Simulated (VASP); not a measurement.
# TiSi12N16 (a cell with a defect) in VASP: further runs, part 2 of 2

VASP 6.6.1.

### 3 Single point, PBE

Input file INCAR:

```
SYSTEM = TiSi12N16
ALGO = Normal
EDIFF = 1E-6
ENCUT = 520
GGA = PE
GGA_COMPAT = .FALSE.
ISIF = 2
ISMEAR = -1
ISYM = -1
LASPH = .TRUE.
LCHARG = .TRUE.
LELF = .TRUE.
LREAL = Auto
LVHAR = .TRUE.
LWAVE = .FALSE.
NBANDS = 90
NELM = 120
PREC = Accurate
SIGMA = 0.01
```

Input file KPOINTS:

```
explicit points
4
Reciprocal
  0.25000000   0.25000000   0.25000000 2
  0.25000000   0.25000000   0.75000000 2
  0.25000000   0.75000000   0.25000000 2
  0.25000000   0.75000000   0.75000000 2
```

Input file POSCAR:

```
TiSi12N16
1.0
    7.6633883300      0.0000000000      0.0000000000
   -3.8316941700      6.6366889800      0.0000000000
    0.0000000000      0.0000000000      5.8522780000
Si N Ti
12 16 1
Direct
    0.2321389700      0.8224569000      0.3768739300
    0.4021833300      0.2296253100      0.1291755500
    0.8273796500      0.5960856100      0.1274008500
    0.1748218500      0.4076681600      0.3774673900
    0.5906100400      0.7666664800      0.3743788800
    0.7676510500      0.1708015700      0.1275686100
    0.2299889800      0.8259887900      0.8710503800
    0.4068889100      0.2300223700      0.6243101600
    0.8227119700      0.5889283500      0.6211557400
    0.1705429000      0.4010927100      0.8713098800
    0.5958485800      0.7672351200      0.8694885400
    0.7654530200      0.1742744400      0.6218015200
    0.3325491700      0.6650677300      0.3723862200
    0.6649543600      0.3316421900      0.1269915500
    0.9705282100      0.6627147500      0.3775077100
    0.2867098600      0.9652800700      0.1268386700
    0.6748204800      0.7074041400      0.1245742900
    0.3313797800      0.3028803000      0.3806635000
    0.0323652300      0.3229791700      0.1266328100
    0.6913685100      0.0264328700      0.3769273500
    0.3328895900      0.6652928100      0.8716694500
    0.6649495200      0.3315646700      0.6262590500
    0.9652890500      0.6735429600      0.8718627400
    0.3063091800      0.9703051000      0.6216945800
    0.6660286100      0.6935663600      0.6178395000
    0.3225173200      0.2890832300      0.8742405100
    0.0271463900      0.3337437700      0.6213066600
    0.7108302900      0.0315149600      0.8718389600
   -0.0014607100     -0.0019333600     -0.0007949000
```

Potentials or basis: VASP PAW PBE potentials, release 64 (Si, N, Ti_sv).

Command:

```console
cat potpaw_PBE.64/Si/POTCAR potpaw_PBE.64/N/POTCAR potpaw_PBE.64/Ti_sv/POTCAR > POTCAR
mpirun -np 1 vasp_std > vasp.out
```

OUTCAR:

```text
SYSTEM = TiSi12N16
   EDIFF = 1E-6
   ENCUT = 520
   GGA = PE
   ISIF = 2
   ISMEAR = -1
   ISYM = -1
   LASPH = .TRUE.
   LREAL = Auto
   NELM = 120
   PREC = Accurate

 ion  position               nearest neighbor table
   1  0.232  0.822  0.377-  13 1.73  24 1.74  16 1.75  15 1.75   7 2.89   7 2.96   4 2.98   5 2.98
                             3 3.06   8 3.08   2 3.08   9 3.08
   2  0.402  0.230  0.129-  18 1.76  26 1.76  14 1.76  16 1.76  29 2.79   8 2.90   8 2.95   6 3.05
                             3 3.06   4 3.06   1 3.08  10 3.08   7 3.08
   3  0.827  0.596  0.127-  15 1.75  23 1.75  17 1.76  14 1.77  29 2.78   9 2.89   9 2.96   6 3.06
                             2 3.06   1 3.06   7 3.07   5 3.08  11 3.08
   4  0.175  0.408  0.377-  13 1.72  27 1.73  18 1.75  19 1.75  10 2.89  10 2.96   1 2.98   5 2.99
                             2 3.06  12 3.08   6 3.08   8 3.09
   5  0.591  0.767  0.374-  13 1.73  25 1.73  20 1.74  17 1.75  11 2.90  11 2.96   1 2.98   4 2.99
                             6 3.05   3 3.08  12 3.08   9 3.09
   6  0.768  0.171  0.128-  20 1.75  28 1.76  14 1.76  19 1.76  29 2.79  12 2.89  12 2.96   2 3.05
[... 199 lines left out ...]
  band No.  band energies     occupation
      1     -45.6667      2.00000
      2     -22.2136      2.00000
      3     -22.0302      2.00000
      4     -22.0182      2.00000
      5     -10.3472      2.00000
      6      -9.8855      2.00000
[... 329 lines left out ...]
     81      13.2253      0.00000
     82      13.3007      0.00000
 [bands above 82 left out]

------------------------ aborting loop because EDIFF is reached ----------------------------------------

  FORCE on cell =-STRESS in cart. coord.  units (eV):
  Direction    XX          YY          ZZ          XY          YZ          ZX
  --------------------------------------------------------------------------------------
  -------------------------------------------------------------------------------------
  Total       -0.2396867      0.0225334     15.4053687     -0.0377339     -0.7701870      0.0084929
  in kB       -1.2902009      0.1212944     82.9249907     -0.2031164     -4.1458110      0.0457160
  external PRESSURE =      27.2520281 kB  Pullay stress =       0.0000000 kB

 VOLUME and BASIS-vectors are now :
 -----------------------------------------------------------------------------
  energy-cutoff  :      520.00
  volume of cell :      297.64
      direct lattice vectors                 reciprocal lattice vectors
     7.663388330  0.000000000  0.000000000     0.130490582  0.075338772  0.000000000
    -3.831694170  6.636688980  0.000000000     0.000000000  0.150677545  0.000000000
     0.000000000  0.000000000  5.852278000     0.000000000  0.000000000  0.170873632

 POSITION                                       TOTAL-FORCE (eV/Angst)
 -----------------------------------------------------------------------------------
     -1.37243      5.45839      2.20557        -0.117704     -0.067281     -0.017000
      2.20223      1.52395      0.75597        -0.124048     -0.051355      0.121777
      4.05651      3.95603      0.74559        -0.068680     -0.077828     -0.029067
     -0.22233      2.70557      2.20904         0.071832     -0.075008     -0.076550
      1.58844      5.08813      2.19097         0.035463     -0.136718      0.049479
      5.22835      1.13356      0.74657         0.150443      0.071433     -0.079395
[... 21 lines left out ...]
      5.32661      0.20915      5.10224        -0.128444     -0.003462      0.032662
      3.82791      6.62386      5.84763         0.005678      0.002423      0.016424
 -----------------------------------------------------------------------------------
    total drift:                                0.003686     -0.000070      0.009286

  FREE ENERGIE OF THE ION-ELECTRON SYSTEM (eV)
  ---------------------------------------------------
  free  energy   TOTEN  =      -231.9901585761 eV

  energy  without entropy=     -231.9901585750  energy(sigma->0) =     -231.99015858
```

OSZICAR:

```text
N       E                     dE             d eps       ncg     rms          rms(c)
DAV:   1     0.879532158927E+03    0.87953E+03   -0.68858E+04   720   0.149E+03
DAV:   2    -0.167176713630E+03   -0.10467E+04   -0.10081E+04   868   0.341E+02
DAV:   3    -0.260226020773E+03   -0.93049E+02   -0.91313E+02   892   0.110E+02
DAV:   4    -0.264333575225E+03   -0.41076E+01   -0.40649E+01  1072   0.224E+01
DAV:   5    -0.264438557150E+03   -0.10498E+00   -0.10454E+00  1000   0.321E+00    0.416E+01
DAV:   6    -0.233026124408E+03    0.31412E+02   -0.14365E+02   856   0.352E+01    0.197E+01
DAV:   7    -0.233077480953E+03   -0.51357E-01   -0.28974E+01   968   0.175E+01    0.122E+01
DAV:   8    -0.232035365603E+03    0.10421E+01   -0.52116E+00   998   0.768E+00    0.659E+00
DAV:   9    -0.231976805226E+03    0.58560E-01   -0.58590E-01   928   0.264E+00    0.130E+00
DAV:  10    -0.231986901680E+03   -0.10096E-01   -0.42009E-02   878   0.804E-01    0.550E-01
DAV:  11    -0.231988955971E+03   -0.20543E-02   -0.58591E-03   864   0.285E-01    0.250E-01
DAV:  12    -0.231990025380E+03   -0.10694E-02   -0.17035E-03   822   0.165E-01    0.636E-02
DAV:  13    -0.231990105933E+03   -0.80553E-04   -0.22633E-04  1000   0.603E-02    0.237E-02
DAV:  14    -0.231990143093E+03   -0.37160E-04   -0.51258E-05   792   0.268E-02    0.123E-02
DAV:  15    -0.231990154191E+03   -0.11098E-04   -0.89874E-06   888   0.961E-03    0.640E-03
DAV:  16    -0.231990158133E+03   -0.39425E-05   -0.51903E-06   696   0.702E-03    0.272E-03
DAV:  17    -0.231990158576E+03   -0.44305E-06   -0.56246E-07   640   0.282E-03
   1 F= -.23199016E+03 E0= -.23199016E+03  d E =-.103264E-08
```

It took 2.4 min on 1 thread of Intel Xeon 6975P-C (Granite Rapids), shared host; peak memory 0.43 GiB.

Results:

```
Free energy            : -231.9902 eV
Pressure               : 2.7 GPa
Largest force          : 0.244 eV/Å
Band gap on the k mesh : 0.38 eV
```

Forces on the atoms (eV/Å):
```
Si  -0.118 -0.067 -0.017
Si  -0.124 -0.051  0.122
Si  -0.069 -0.078 -0.029
Si   0.072 -0.075 -0.077
Si   0.035 -0.137  0.049
Si   0.150  0.071 -0.079
Si  -0.148 -0.073  0.076
Si  -0.037  0.134 -0.053
Si  -0.069  0.075  0.076
Si   0.068  0.063  0.029
Si   0.106  0.047 -0.126
Si   0.123  0.063  0.016
N   -0.013  0.075 -0.005
N    0.077  0.060 -0.035
N    0.025  0.097  0.066
N    0.131  0.002 -0.036
N    0.033  0.009  0.064
N    0.089 -0.041 -0.157
N   -0.124 -0.121  0.068
N    0.047  0.223  0.087
N   -0.073 -0.054  0.034
N    0.012 -0.072  0.005
N    0.120  0.124 -0.065
N   -0.048 -0.223 -0.086
N   -0.087  0.045  0.161
N   -0.029 -0.004 -0.069
N   -0.029 -0.091 -0.071
N   -0.128 -0.003  0.033
Ti   0.006  0.002  0.016
```

Caveat: semilocal functionals underestimate gaps, and a narrow one can read as zero.
